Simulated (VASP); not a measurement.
# Mo (Fm-3m) in VASP: a series of runs

Mo is run at these levels: PBE; tasks: single point.

Program: VASP 6.6.1. These are calculated values, not measurements. Logs are shortened: lines on timing, memory, paths and dates and some standing lists are left out, and cuts for length are marked.

**1. The cell of the first run**

It takes space group Fm-3m (No. 225, cubic). Conventional cell: a = 3.975 Å, b = 3.975 Å, c = 3.975 Å, α = 90.00°, β = 90.00°, γ = 90.00°. Within 3.7 Å of Mo (site symmetry m-3m) lie 12 Mo at 2.81 Å.

**2. Single point, PBE (volume scaled by 0.98)**

INCAR reads:

```
SYSTEM = Mo
  PREC = Accurate
  ENCUT = 520
  EDIFF = 1E-7
  ISMEAR = -1
  SIGMA = 0.05
  LREAL = .FALSE.
  LASPH = .TRUE.
  NELM = 80
  ALGO = Normal
  ISIF = 2
  LWAVE = .FALSE.
  LCHARG = .FALSE.
  GGA = PE
  NBANDS = 13
```

KPOINTS reads:

```
Automatic mesh
0
G
  18 18 18
  0 0 0
```

POSCAR reads:

```
Mo
1.0
    0.0000000000      1.9876180338      1.9876180338
    1.9876180338      0.0000000000      1.9876180338
    1.9876180338      1.9876180338      0.0000000000
Mo
1
Direct
    0.0000000000      0.0000000000      0.0000000000
```

Potentials or basis: VASP PAW PBE potentials, release 64 (Mo_sv).

Started as:

```
$ cat potpaw_PBE.64/Mo_sv/POTCAR > POTCAR
$ mpirun -np 1 vasp_std > vasp.out
```

OUTCAR:

```text
SYSTEM = Mo
   PREC = Accurate
   ENCUT = 520
   EDIFF = 1E-7
   ISMEAR = -1
   LREAL = .FALSE.
   LASPH = .TRUE.
   NELM = 80
   ISIF = 2
   GGA = PE

 ion  position               nearest neighbor table
   1  0.000  0.000  0.000-

  LATTYP: Found a face centered cubic cell.
 ALAT       =     3.9752360676

  Lattice vectors:

 A1 = (   0.0000000000,   1.9876180338,   1.9876180338)
 A2 = (   1.9876180338,   0.0000000000,   1.9876180338)
 A3 = (   1.9876180338,   1.9876180338,   0.0000000000)

Analysis of symmetry for initial positions (statically):
=====================================================================
 Subroutine PRICEL returns:
 Original cell was already a primitive cell.

 Routine SETGRP: Setting up the symmetry group for a
 face centered cubic supercell.

 Subroutine GETGRP returns: Found 48 space group operations
 (whereof 48 operations were pure point group operations)
 out of a pool of 48 trial point group operations.

The static configuration has the point symmetry O_h .

Analysis of symmetry for dynamics (positions and initial velocities):
=====================================================================
 Subroutine PRICEL returns:
 Original cell was already a primitive cell.

 Routine SETGRP: Setting up the symmetry group for a
 face centered cubic supercell.

 Subroutine GETGRP returns: Found 48 space group operations
 (whereof 48 operations were pure point group operations)
 out of a pool of 48 trial point group operations.

The dynamic configuration has the point symmetry O_h .

 Subroutine INISYM returns: Found 48 space group operations
 (whereof 48 operations are pure point group operations),
 and found     1 'primitive' translations

----------------------------------------------------------------------------------------

                                     Primitive cell

  volume of cell :      15.7047

  direct lattice vectors                    reciprocal lattice vectors
     0.000000000  1.987618034  1.987618034    -0.251557388  0.251557388  0.251557388
     1.987618034  0.000000000  1.987618034     0.251557388 -0.251557388  0.251557388
     1.987618034  1.987618034  0.000000000     0.251557388  0.251557388 -0.251557388

  length of vectors
     2.810916380  2.810916380  2.810916380     0.435710176  0.435710176  0.435710176

  position of ions in fractional coordinates (direct lattice)
     0.000000000  0.000000000  0.000000000

  ion indices of the primitive-cell ions
   primitive index   ion index
                 1           1

----------------------------------------------------------------------------------------

 KPOINTS: Automatic mesh

Automatic generation of k-mesh.
 Grid dimensions read from file:
 generate k-points for:   18   18   18

 Generating k-lattice:

  Cartesian coordinates                     Fractional coordinates (reciprocal lattice)
    -0.013975410  0.013975410  0.013975410     0.055555556  0.000000000  0.000000000
     0.013975410 -0.013975410  0.013975410     0.000000000  0.055555556  0.000000000
     0.013975410  0.013975410 -0.013975410     0.000000000  0.000000000  0.055555556

  Length of vectors
     0.024206121  0.024206121  0.024206121

  Shift w.r.t. Gamma in fractional coordinates (k-lattice)
     0.000000000  0.000000000  0.000000000

 Subroutine IBZKPT returns following result:
 ===========================================

 Found    195 irreducible k-points:

 Following reciprocal coordinates:
            Coordinates               Weight
  0.000000  0.000000  0.000000      1.000000
  0.055556  0.000000  0.000000      8.000000
  0.111111  0.000000  0.000000      8.000000
  0.166667  0.000000  0.000000      8.000000
  0.222222  0.000000  0.000000      8.000000
  0.277778  0.000000  0.000000      8.000000
[... 16 lines left out ...]
 -0.277778  0.055556  0.000000     24.000000
 -0.222222  0.055556  0.000000     24.000000
 [... further k-points ...]
   k-points           NKPTS =    195   k-points in BZ     NKDIM =    195   number of bands    NBANDS=     13
   number of dos      NEDOS =    301   number of ions     NIONS =      1
   total plane-waves  NPLWV =  13824
   dimension x,y,z NGX =    24 NGY =   24 NGZ =   24
   dimension x,y,z NGXF=    48 NGYF=   48 NGZF=   48
   ions per type =               1
   NGX,Y,Z   is equivalent  to a cutoff of  14.19, 14.19, 14.19 a.u.
   NGXF,Y,Z  is equivalent  to a cutoff of  28.39, 28.39, 28.39 a.u.
 SYSTEM =  Mo
   PREC   = accura    normal or accurate (medium, high low for compatibility)
   ISTART =      0    job   : 0-new  1-cont  2-samecut
   ICHARG =      2    charge: 1-file 2-atom 10-const
   ISPIN  =      1    spin polarized calculation?
   LNONCOLLINEAR =      F non collinear calculations
   LSORBIT =      F    spin-orbit coupling
   LASPH  =      T    aspherical Exc in radial PAW
   ENCUT  =  520.0 eV  38.22 Ry    6.18 a.u.   5.23  5.23  5.23*2*pi/ulx,y,z
   NELM   =     80;   NELMIN=  2; NELMDL= -5     # of ELM steps
   EDIFF  = 0.1E-06   stopping-criterion for ELM
   LREAL  =      F    real-space projection
   EDIFFG = 0.1E-05   stopping-criterion for IOM
   NSW    =      0    number of steps for IOM
   IBRION =     -1    ionic relax: 0-MD 1-quasi-New 2-CG
   NFREE  =      0    steps in history (QN), initial steepest desc. (CG)
   ISIF   =      2    stress and relaxation
   ISYM   =      2    0-nonsym 1-usesym 2-fastsym
   POTIM  = 0.5000    time-step for ionic-motion
   TEBEG  =    0.0;   TEEND  =   0.0 temperature during run
   PSTRESS=    0.0 pullay stress
   NELECT =      14.0000    total number of electrons
   NUPDOWN=      -1.0000    fix difference up-down
   EMIN   =  10.00;   EMAX   =-10.00  energy-range for DOS
   EFERMI =   0.00;   METHOD = LEGACY
   ISMEAR =    -1;   SIGMA  =   0.05  broadening in eV -4-tet -1-fermi 0-gaus
   EFERMI_NEDOS =   21; number of points for ismear=-14 and -15
   IALGO  =     38    algorithm
   IMIX   =      4    mixing-type and parameters
     AMIX     =   0.40;   BMIX     =  1.00
     AMIX_MAG =   1.60;   BMIX_MAG =  1.00
  volume/ion in A,a.u.               =      15.70       105.98
  Fermi-wavevector in a.u.,A,eV,Ry     =   1.575583  2.977420 33.775937  2.482461
  Thomas-Fermi vector in A             =   2.676545
   LORBIT       =      0    0 simple, 1 ext, 2 COOP (PROOUT), +10 PAW based schemes
   GGA     = PE    functional components
   LHFCALC =     F    Hartree Fock is set to
   AEXX    =    0.0000 exact exchange contribution
   IVDW    =     0    specifies the selected vdW correction
   LEPSILON=     F    determine dielectric tensor
   LRPA    =     F    only Hartree local field effects (RPA)
 non-spin polarized calculation
  energy-cutoff  :      520.00
  volume of cell :       15.70
 maximum number of plane-waves:       444
 NGX is ok and might be reduce to    24
   NGX = 11   NGY = 11   NGZ = 11

 number of electron      13.9999999 magnetization

 Free energy of the ion-electron system (eV)
  ---------------------------------------------------
  ext. energy  EPLUGINS =         0.00000000
  ---------------------------------------------------
  free energy    TOTEN  =       -10.51204357 eV

  energy without entropy =      -10.50202873  energy(sigma->0) =      -10.50703615

 E-fermi :  12.0837     XC(G=0): -13.3453

 val. band max:       12.0753635558   @ k =   0.3333   0.1111   0.0000
 cond. band min:      12.0936468876   @ k =   0.2778   0.1111   0.0556
 fundamental gap:      0.0182833318
 Fermi energy:        12.0837000552

 k-point     1 :       0.0000    0.0000    0.0000
  band No.  band energies     occupation
      1     -48.6061      2.00000
      2     -21.9059      2.00000
      3     -21.9059      2.00000
      4     -21.9059      2.00000
      5       5.3044      2.00000
      6      11.3558      2.00000
      7      11.3558      2.00000
      8      11.3558      2.00000
      9      14.1110      0.00000
     10      14.1110      0.00000
     11      25.2060      0.00000
     12      30.5604      0.00000
     13      30.5604      0.00000

 k-point     2 :       0.0556    0.0000    0.0000
  band No.  band energies     occupation
      1     -48.5989      2.00000
      2     -21.9506      2.00000
      3     -21.9115      2.00000
      4     -21.9115      2.00000
      5       5.4338      2.00000
      6      11.2661      2.00000
      7      11.4149      2.00000
      8      11.4149      2.00000
      9      14.0620      0.00000
     10      14.0620      0.00000
     11      25.4572      0.00000
     12      29.9918      0.00000
     13      30.7934      0.00000

 k-point     3 :       0.1111    0.0000    0.0000
  band No.  band energies     occupation
      1     -48.5781      2.00000
      2     -22.0781      2.00000
      3     -21.9274      2.00000
      4     -21.9274      2.00000
      5       5.8033      2.00000
      6      11.0389      2.00000
      7      11.5691      1.99993
      8      11.5691      1.99993
      9      13.9518      0.00000
     10      13.9518      0.00000
     11      26.1396      0.00000
     12      28.8564      0.00000
     13      31.4709      0.00000
[... 305 lines left out ...]
 k-point    23 :      -0.2778    0.0556    0.0000
  band No.  band energies     occupation
      1     -48.4460      2.00000
      2     -22.8166      2.00000
      3     -22.0711      2.00000
      4     -22.0090      2.00000
      5       7.5567      2.00000
      6      10.9793      2.00000
      7      11.5801      1.99992
      8      11.7098      1.99887
      9      14.2211      0.00000
     10      15.1935      0.00000
     11      25.2396      0.00000
     12      28.5972      0.00000
     13      33.8974      0.00000

 k-point    24 :      -0.2222    0.0556    0.0000
  band No.  band energies     occupation
      1     -48.4876      2.00000
      2     -22.5860      2.00000
      3     -22.0387      2.00000
      4     -21.9769      2.00000
      5       7.2181      2.00000
      6      10.5953      2.00000
      7      11.7586      1.99700
      8      11.8663      1.97449
      9      13.7225      0.00000
     10      14.6398      0.00000
     11      26.0992      0.00000
     12      28.7520      0.00000
     13      33.4045      0.00000

 [... further k-points ...]
[... 5 lines left out ...]
  --------------------------------------------------------------------------------------
  -------------------------------------------------------------------------------------
  Total        0.5481365      0.5481365      0.5481365     -0.0000000      0.0000000     -0.0000000
  in kB       55.9204313     55.9204313     55.9204313     -0.0000000      0.0000000     -0.0000000
  external PRESSURE =      55.9204313 kB  Pullay stress =       0.0000000 kB

 VOLUME and BASIS-vectors are now :
 -----------------------------------------------------------------------------
  energy-cutoff  :      520.00
  volume of cell :       15.70
      direct lattice vectors                 reciprocal lattice vectors
     0.000000000  1.987618034  1.987618034    -0.251557388  0.251557388  0.251557388
     1.987618034  0.000000000  1.987618034     0.251557388 -0.251557388  0.251557388
     1.987618034  1.987618034  0.000000000     0.251557388  0.251557388 -0.251557388

 POSITION                                       TOTAL-FORCE (eV/Angst)
 -----------------------------------------------------------------------------------
      0.00000      0.00000      0.00000         0.000000      0.000000      0.000000
 -----------------------------------------------------------------------------------
    total drift:                                0.000000     -0.000000     -0.000000

  FREE ENERGIE OF THE ION-ELECTRON SYSTEM (eV)
  ---------------------------------------------------
  free  energy   TOTEN  =       -10.5120435683 eV

  energy  without entropy=      -10.5020287313  energy(sigma->0) =      -10.50703615
```

Run time: 2.1 min. Hardware: 1 thread of AMD EPYC 7R13, shared host; peak memory 0.13 GiB.

What came out:

```
Free energy            : -10.5120 eV
Pressure               : 5.6 GPa
Band gap on the k mesh : zero (band 7 reaches 16.19 eV, above the bottom of band 8 at 11.36 eV)
```

Caveat: the cell differs from its parent crystal (volume scaled by 0.98).

**3. Single point, PBE**

This run uses another cell than the first one, of 16.03 Å³/atom, 1.020 times its volume.

INCAR reads:

```
PREC = Accurate ; ENCUT = 520
EDIFF = 1E-7 ; ISMEAR = -1
SIGMA = 0.05 ; LREAL = False
LASPH = True ; NELM = 80
ALGO = Normal ; ISIF = 2
LWAVE = False ; LCHARG = False
GGA = PE ; NBANDS = 13
```

KPOINTS reads:

```
Automatic mesh
0
Gamma
  18 18 18
```

POSCAR reads:

```
Mo
1.0
    0.0000000000      2.0010482928      2.0010482928
    2.0010482928      0.0000000000      2.0010482928
    2.0010482928      2.0010482928      0.0000000000
Mo
1
Direct
    0.0000000000      0.0000000000      0.0000000000
```

Potentials or basis: VASP PAW PBE potentials, release 64 (Mo_sv).

Started as:

```
$ cat potpaw_PBE.64/Mo_sv/POTCAR > POTCAR
$ mpirun -np 1 vasp_std > vasp.out
```

Wall time 1.9 min (1 thread of AMD EPYC 7R13, shared host); peak memory 0.13 GiB.

It converged, with:

```
Free energy            : -10.5182 eV
Pressure               : 0.5 GPa
Band gap on the k mesh : zero (band 7 reaches 15.77 eV, above the bottom of band 8 at 11.07 eV)
```

Levels at points of the mesh, in eV from the Fermi level:
```
           k point  band 4  band 5  band 6  band 7  band 8  band 9  band 10  band 11
(0.00, 0.00, 0.00)  -34.04   -6.72   -0.70   -0.70   -0.70    1.98     1.98    13.11
(0.50, 0.00, 0.00)  -34.21   -4.59   -0.88   -0.88    1.56    4.03     4.03    11.11
(0.50, 0.50, 0.00)  -34.51   -4.94   -4.26    3.99    4.04    4.62     4.62    12.49
```

(Continued in part 2 of 2.)
